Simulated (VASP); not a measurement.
Set up this calculation in VASP 6.6.1, as the native input.

| Property | Result |
| --- | --- |
| Task | single point |
| Functional | revPBE |
| Potentials or basis | VASP PAW PBE potentials, release 64 (C, N, H) |
| Cutoff | 720 eV |
| k mesh | 1 × 1 × 1 |
| Occupations | gaussian, width 0.03 eV |
| Spin | no spin polarisation |
| Tolerance level | tight |
| Purpose | forces |
| Further INCAR settings | ALGO = Normal; EDIFF = 1e-08; NBANDS = 32; NELMDL = -8; ISIF = 0 |

The structure of CNH3 lies in POSCAR:

```
H3CN
1.0
   11.0000000000      0.0000000000      0.0000000000
    0.0000000000     12.0000000000      0.0000000000
    0.0000000000      0.0000000000     10.0000000000
C N H
1 1 3
Direct
    0.5190272700      0.4640041700      0.5013600000
    0.5790636400      0.5507375000      0.4749700000
    0.4233000000      0.4628291700      0.5318300000
    0.5640000000      0.3831375000      0.4939400000
    0.5266545500      0.6203625000      0.4897000000
```

This cell differs from its parent crystal: last atom moved by 0.04 Å along z.

These files were run (other wordings do the same):

INCAR

```
SYSTEM = H3CN
GGA      = RE             ! functional
ISMEAR   = 0              ! smearing method
SIGMA    = 0.03           ! smearing width, eV
LWAVE    = .FALSE.        ! write WAVECAR
LCHARG   = .FALSE.        ! write CHGCAR
ISIF     = 0              ! what is computed and relaxed
PREC     = Accurate       ! precision mode
LASPH    = .TRUE.         ! aspherical terms in the spheres
LREAL    = .FALSE.        ! projectors in reciprocal space
ALGO     = Normal         ! electronic algorithm
EDIFF    = 1E-8           ! SCF threshold, eV
NELM     = 120            ! most SCF steps
GGA_COMPAT= .FALSE.      
ENCUT    = 720            ! plane-wave cutoff, eV
EFERMI   = MIDGAP       
NELMDL   = -8           
NBANDS   = 32             ! bands
```

KPOINTS

```
k-points
0
Gamma
  1 1 1
```

Potentials or basis: VASP PAW PBE potentials, release 64 (C, N, H).

The run is started by

```bash
$ cat potpaw_PBE.64/C/POTCAR potpaw_PBE.64/N/POTCAR potpaw_PBE.64/H/POTCAR > POTCAR
$ mpirun -np 1 vasp_gam > vasp.out
```

Results of the run:

* Largest force: 1.166 eV/Å
* Gap between the frontier levels: 4.60 eV

Caveat: the cell differs from its parent crystal (last atom moved by 0.04 Å along z); the PAW data sets were made with another functional, which shifts forces and pressure a little.

Wall time 5.3 min on 1 thread of Intel(R) Xeon(R) Platinum 8259CL CPU @ 2.50GHz (Skylake/Cascade Lake), on a shared host, peak memory 1.5 GiB.
